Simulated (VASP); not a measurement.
# Co (P6_3/mmc) in VASP: further runs

Runs on Co. Level: PBEsol. Tasks: single point.

Everything below comes from runs of VASP 6.6.1. Logs are shortened: lines on timing, memory, paths and dates and some standing lists are left out, and cuts for length are marked.

### 1 The cell of the first run

The structure is hexagonal, space group P6_3/mmc (No. 194). Conventional cell: a = 2.011 Å, b = 2.011 Å, c = 3.261 Å, α = 90.00°, β = 90.00°, γ = 120.00°. Within 2.7 Å of Co (site symmetry -6m2) lie 12 Co at 2.00 to 2.01 Å.

### 2 Single point, PBEsol, collinear spin, ferromagnetic start

File INCAR:

```
PREC = Accurate
ENCUT = 690
EDIFF = 1E-6
ISMEAR = -1
SIGMA = 0.1
LREAL = F
LASPH = T
NELM = 200
ALGO = Normal
ISIF = 2
LWAVE = F
LCHARG = F
ISPIN = 2
MAGMOM = 1.7 1.7
LORBIT = 11
LMAXMIX = 4
GGA = PS
NBANDS = 28
GGA_COMPAT = F
```

File KPOINTS:

```
Automatic mesh
0
Gamma
  17 17 9
```

File POSCAR:

```
Co
1.0
    2.0107141391      0.0000000000      0.0000000000
   -1.0053570696      1.7413295242      0.0000000000
    0.0000000000      0.0000000000      3.2611535099
Co
2
Direct
    0.3333333333      0.6666666667      0.2500000000
    0.6666666667      0.3333333333      0.7500000000
```

Potentials or basis: VASP PAW PBE potentials, release 64 (Co_sv).

The run is started by

```bash
$ cat potpaw_PBE.64/Co_sv/POTCAR > POTCAR
$ mpirun -np 1 vasp_std > vasp.out
```

OUTCAR:

```text
PREC = Accurate
   ENCUT = 690
   EDIFF = 1E-6
   ISMEAR = -1
   LREAL = F
   LASPH = T
   NELM = 200
   ISIF = 2
   ISPIN = 2
   LORBIT = 11
   GGA = PS

 ion  position               nearest neighbor table
   1  0.333  0.667  0.250-   2 2.00   2 2.00   2 2.00   2 2.00   2 2.00   2 2.00
   2  0.667  0.333  0.750-   1 2.00   1 2.00   1 2.00   1 2.00   1 2.00   1 2.00

  LATTYP: Found a hexagonal cell.
 ALAT       =     2.0107141391
 C/A-ratio  =     1.6218881871

  Lattice vectors:

 A1 = (   2.0107141391,   0.0000000000,   0.0000000000)
 A2 = (  -1.0053570696,   1.7413295242,   0.0000000000)
 A3 = (   0.0000000000,   0.0000000000,   3.2611535099)

Analysis of symmetry for initial positions (statically):
=====================================================================
 Subroutine PRICEL returns:
 Original cell was already a primitive cell.

 Routine SETGRP: Setting up the symmetry group for a
 hexagonal supercell.

 Subroutine GETGRP returns: Found 24 space group operations
 (whereof 12 operations were pure point group operations)
 out of a pool of 24 trial point group operations.

The static configuration has the point symmetry D_3d.
 The point group associated with its full space group is D_6h.

Analysis of symmetry for dynamics (positions and initial velocities):
=====================================================================
 Subroutine PRICEL returns:
 Original cell was already a primitive cell.

 Routine SETGRP: Setting up the symmetry group for a
 hexagonal supercell.

 Subroutine GETGRP returns: Found 24 space group operations
 (whereof 12 operations were pure point group operations)
 out of a pool of 24 trial point group operations.

The dynamic configuration has the point symmetry D_3d.
 The point group associated with its full space group is D_6h.

Analysis of structural, dynamic, and magnetic symmetry:
=====================================================================
 Subroutine PRICEL returns:
 Original cell was already a primitive cell.

 Routine SETGRP: Setting up the symmetry group for a
 hexagonal supercell.

 Subroutine GETGRP returns: Found 24 space group operations
 (whereof 12 operations were pure point group operations)
 out of a pool of 24 trial point group operations.

The overall configuration has the point symmetry D_3d.
 The point group associated with its full space group is D_6h.

 Subroutine INISYM returns: Found 24 space group operations
 (whereof 12 operations are pure point group operations),
 and found     1 'primitive' translations

----------------------------------------------------------------------------------------

                                     Primitive cell

  volume of cell :      11.4183

  direct lattice vectors                    reciprocal lattice vectors
     2.010714139  0.000000000  0.000000000     0.497335738  0.287136922  0.000000000
    -1.005357070  1.741329524  0.000000000     0.000000000  0.574273844  0.000000000
     0.000000000  0.000000000  3.261153510     0.000000000  0.000000000  0.306639966

  length of vectors
     2.010714139  2.010714139  3.261153510     0.574273844  0.574273844  0.306639966

  position of ions in fractional coordinates (direct lattice)
     0.333333333  0.666666667  0.250000000
     0.666666667  0.333333333  0.750000000

  ion indices of the primitive-cell ions
   primitive index   ion index
                 1           1
                 2           2

----------------------------------------------------------------------------------------

 KPOINTS: Automatic mesh

Automatic generation of k-mesh.
 Grid dimensions read from file:
 generate k-points for:   17   17    9

 Generating k-lattice:

  Cartesian coordinates                     Fractional coordinates (reciprocal lattice)
     0.029255043  0.016890407  0.000000000     0.058823529  0.000000000  0.000000000
     0.000000000  0.033780814  0.000000000     0.000000000  0.058823529  0.000000000
     0.000000000  0.000000000  0.034071107     0.000000000  0.000000000  0.111111111

  Length of vectors
     0.033780814  0.033780814  0.034071107

  Shift w.r.t. Gamma in fractional coordinates (k-lattice)
     0.000000000  0.000000000  0.000000000

 Subroutine IBZKPT returns following result:
 ===========================================

 Found    165 irreducible k-points:

 Following reciprocal coordinates:
            Coordinates               Weight
  0.000000  0.000000  0.000000      1.000000
  0.058824  0.000000  0.000000      6.000000
  0.117647  0.000000  0.000000      6.000000
  0.176471  0.000000  0.000000      6.000000
  0.235294  0.000000  0.000000      6.000000
  0.294118  0.000000  0.000000      6.000000
[... 16 lines left out ...]
  0.411765  0.117647  0.000000     12.000000
  0.176471  0.176471  0.000000      6.000000
 [... further k-points ...]
   k-points           NKPTS =    165   k-points in BZ     NKDIM =    165   number of bands    NBANDS=     28
   number of dos      NEDOS =    301   number of ions     NIONS =      2
   total plane-waves  NPLWV =   9072
   dimension x,y,z NGX =    18 NGY =   18 NGZ =   28
   dimension x,y,z NGXF=    36 NGYF=   36 NGZF=   56
   ions per type =               2
   NGX,Y,Z   is equivalent  to a cutoff of  14.88, 14.88, 14.27 a.u.
   NGXF,Y,Z  is equivalent  to a cutoff of  29.76, 29.76, 28.55 a.u.
 SYSTEM =  unknown system
   PREC   = accura    normal or accurate (medium, high low for compatibility)
   ISTART =      0    job   : 0-new  1-cont  2-samecut
   ICHARG =      2    charge: 1-file 2-atom 10-const
   ISPIN  =      2    spin polarized calculation?
   LNONCOLLINEAR =      F non collinear calculations
   LSORBIT =      F    spin-orbit coupling
   LASPH  =      T    aspherical Exc in radial PAW
   ENCUT  =  690.0 eV  50.71 Ry    7.12 a.u.   4.31  4.31  6.98*2*pi/ulx,y,z
   NELM   =    200;   NELMIN=  2; NELMDL= -5     # of ELM steps
   EDIFF  = 0.1E-05   stopping-criterion for ELM
   LREAL  =      F    real-space projection
   EDIFFG = 0.1E-04   stopping-criterion for IOM
   NSW    =      0    number of steps for IOM
   IBRION =     -1    ionic relax: 0-MD 1-quasi-New 2-CG
   NFREE  =      0    steps in history (QN), initial steepest desc. (CG)
   ISIF   =      2    stress and relaxation
   ISYM   =      2    0-nonsym 1-usesym 2-fastsym
   POTIM  = 0.5000    time-step for ionic-motion
   TEBEG  =    0.0;   TEEND  =   0.0 temperature during run
   PSTRESS=    0.0 pullay stress
   NELECT =      34.0000    total number of electrons
   NUPDOWN=      -1.0000    fix difference up-down
   EMIN   =  10.00;   EMAX   =-10.00  energy-range for DOS
   EFERMI =   0.00;   METHOD = LEGACY
   ISMEAR =    -1;   SIGMA  =   0.10  broadening in eV -4-tet -1-fermi 0-gaus
   EFERMI_NEDOS =   21; number of points for ismear=-14 and -15
   IALGO  =     38    algorithm
   IMIX   =      4    mixing-type and parameters
     AMIX     =   0.40;   BMIX     =  1.00
     AMIX_MAG =   1.60;   BMIX_MAG =  1.00
  volume/ion in A,a.u.               =       5.71        38.53
  Fermi-wavevector in a.u.,A,eV,Ry     =   2.355232  4.450742 75.473095  5.547116
  Thomas-Fermi vector in A             =   3.272433
   LORBIT       =     11    0 simple, 1 ext, 2 COOP (PROOUT), +10 PAW based schemes
   GGA     = PS    functional components
   LHFCALC =     F    Hartree Fock is set to
   AEXX    =    0.0000 exact exchange contribution
   IVDW    =     0    specifies the selected vdW correction
   LEPSILON=     F    determine dielectric tensor
   LRPA    =     F    only Hartree local field effects (RPA)
 spin polarized calculation
  energy-cutoff  :      690.00
  volume of cell :       11.42
 maximum number of plane-waves:       494
 NGX is ok and might be reduce to    18

 number of electron      33.9999940 magnetization       0.0687599

 number of electron      33.9999939 magnetization      -0.0002183

 Free energy of the ion-electron system (eV)
  ---------------------------------------------------
  ext. energy  EPLUGINS =         0.00000000
  ---------------------------------------------------
  free energy    TOTEN  =        -6.52109115 eV

  energy without entropy =       -6.44562966  energy(sigma->0) =       -6.48336041

 E-fermi :  26.5830     XC(G=0): -18.7416

 val. band max:       26.5767495667   @ k =   0.1176   0.0000   0.3333
 cond. band min:      26.6005615171   @ k =   0.1765   0.0000   0.3333
 fundamental gap:      0.0238119504
 Fermi energy:        26.5830311422

 spin component 1

 k-point     1 :       0.0000    0.0000    0.0000
  band No.  band energies     occupation
      1     -70.6048      1.00000
      2     -69.8350      1.00000
      3     -35.0847      1.00000
      4     -32.6960      1.00000
      5     -32.6960      1.00000
      6     -32.3607      1.00000
[... 20 lines left out ...]
     27      65.1125      0.00000
     28      65.1129      0.00000
[... 683 lines left out ...]
 k-point    24 :       0.1765    0.1765    0.0000
  band No.  band energies     occupation
      1     -70.1406      1.00000
      2     -69.6503      1.00000
      3     -34.3725      1.00000
      4     -33.8375      1.00000
      5     -33.8359      1.00000
      6     -33.0848      1.00000
[... 20 lines left out ...]
     27      60.3005      0.00000
     28      66.4580      0.00000

 [... further k-points ...]

 spin component 2

 k-point     1 :       0.0000    0.0000    0.0000
  band No.  band energies     occupation
      1     -70.6049      1.00000
      2     -69.8351      1.00000
      3     -35.0847      1.00000
      4     -32.6961      1.00000
      5     -32.6961      1.00000
      6     -32.3608      1.00000
[... 20 lines left out ...]
     27      65.1125      0.00000
     28      65.1125      0.00000
[... 683 lines left out ...]
 k-point    24 :       0.1765    0.1765    0.0000
  band No.  band energies     occupation
      1     -70.1406      1.00000
      2     -69.6504      1.00000
      3     -34.3726      1.00000
      4     -33.8376      1.00000
      5     -33.8360      1.00000
      6     -33.0849      1.00000
[... 20 lines left out ...]
     27      60.3005      0.00000
     28      66.4580      0.00000

 [... further k-points ...]

------------------------ aborting loop because EDIFF is reached ----------------------------------------

  FORCE on cell =-STRESS in cart. coord.  units (eV):
  Direction    XX          YY          ZZ          XY          YZ          ZX
  --------------------------------------------------------------------------------------
  -------------------------------------------------------------------------------------
  Total       39.7357587     39.7357587     39.7157097     -0.0000000      0.0000000      0.0000000
  in kB     5575.5736159   5575.5736158   5572.7604140     -0.0000002      0.0000000      0.0000000
  external PRESSURE =    5574.6358819 kB  Pullay stress =       0.0000000 kB

 VOLUME and BASIS-vectors are now :
 -----------------------------------------------------------------------------
  energy-cutoff  :      690.00
  volume of cell :       11.42
      direct lattice vectors                 reciprocal lattice vectors
     2.010714139  0.000000000  0.000000000     0.497335738  0.287136922  0.000000000
    -1.005357070  1.741329524  0.000000000     0.000000000  0.574273844  0.000000000
     0.000000000  0.000000000  3.261153510     0.000000000  0.000000000  0.306639966

 POSITION                                       TOTAL-FORCE (eV/Angst)
 -----------------------------------------------------------------------------------
     -0.00000      1.16089      0.81529         0.000000     -0.000000      0.000000
      1.00536      0.58044      2.44587        -0.000000      0.000000      0.000000
 -----------------------------------------------------------------------------------
    total drift:                                0.000000     -0.000000      0.000000

  FREE ENERGIE OF THE ION-ELECTRON SYSTEM (eV)
  ---------------------------------------------------
  free  energy   TOTEN  =        -6.5210911485 eV

  energy  without entropy=       -6.4456296634  energy(sigma->0) =       -6.48336041

 total charge

# of ion       s       p       d       tot
------------------------------------------
    1        2.458   6.402   7.241  16.101
    2        2.458   6.402   7.241  16.101
--------------------------------------------------
tot          4.915  12.803  14.483  32.201

 magnetization (x)

# of ion       s       p       d       tot
------------------------------------------
    1        0.000   0.000  -0.000  -0.000
    2        0.000   0.000  -0.000  -0.000
--------------------------------------------------
tot          0.000   0.000  -0.000  -0.000
```

Wall time 64 s (1 thread of Intel Xeon 6975P-C (Granite Rapids), shared host); peak memory 0.21 GiB.

Results:

- Free energy: -6.5211 eV
- Pressure: 557.5 GPa
- Band gap on the k mesh: zero (filled and empty bands overlap)
- Net moment: 0.00 μB per cell
- Valence electrons inside the program's atomic spheres: Co 16.10

Stress tensor (GPa, compression positive):
```
557.56   0.00   0.00
  0.00 557.56   0.00
  0.00   0.00 557.28
```

Caveat: the cell stands under pressure; the moments typed at the start vanished in this run; the PAW data sets were made with another functional, which shifts forces and pressure a little.

(Continued in part 2 of 2.)

The gap in the log of VASP goes by the Fermi energy; the results here count the filled bands.